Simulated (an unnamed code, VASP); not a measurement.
# NbIn2S3: VASP beside the unnamed code

```xyz
6
Lattice="6.9334 0.0000 0.0000 -3.4667 6.0045 0.0000 0.0000 0.0000 3.4944" Properties=species:S:1:pos:R:3 pbc="T T T"
Nb    0.0000    0.0000    0.0000
In    3.4667    2.0015    0.0000
In    0.0000    4.0030    0.0000
S    -1.7333    3.0022    1.7472
S     3.4667    0.0000    1.7472
S     1.7333    3.0022    1.7472
```

Change from the starting cell: species swapped into the PrB2Ru3 type (P6/mmm, No. 191).

Alike in both runs: functional PBE; k mesh 3 × 3 × 6; occupations gaussian, width 0.1 eV; collinear spin.

The unnamed code relaxed the structure, and its values are those at the end. VASP's run is a single point on that final structure, the one shown.

|  | VASP | unnamed code |
| --- | --- | --- |
| version | VASP 6.6.1 | unnamed code |
| potentials or method | VASP PAW PBE potentials, release 64 (Nb_sv, In_d, S) | scalar-relativistic, plane waves, PAW |
| plane-wave cutoff (eV) | 520 | 420 |
| valence electrons in the cell | 57 | 57 |

The unnamed code gave:

| Property | Result |
| --- | --- |
| gap on the k mesh at the Fermi level (eV) | none |
| pressure (GPa) | 0.1 |
| net moment per atom (μB) | 0.61 |
| size of the moment on the site where the two differ most (μB) | 2.93 |

Task: What did VASP give for the same quantities?

Result: gap on the k mesh at the Fermi level (eV): none; pressure (GPa): -0.1; net moment per atom (μB): 0.54; size of the moment on the site where the two differ most (μB): 2.27.

Site moments also hang on the region over which each program counts them. A gap of «none» marks a metal or a gap that the smearing closes. The unnamed code's warnings: no starting moments.

Cost of the runs:

- unnamed code: 27 s of wall time on 1 thread of an Arm Neoverse V2, started by `dft run input.yaml --threads 1 --pin off --max-ram 2560MiB --backend cpu --events-out ev --progress --plain --runs-dir out`.

Each run was timed once on a shared host, so it is rough. The unnamed code's time covers its whole relaxation, of 4 steps. The unnamed code was a development build. These times show the scale of the cost.
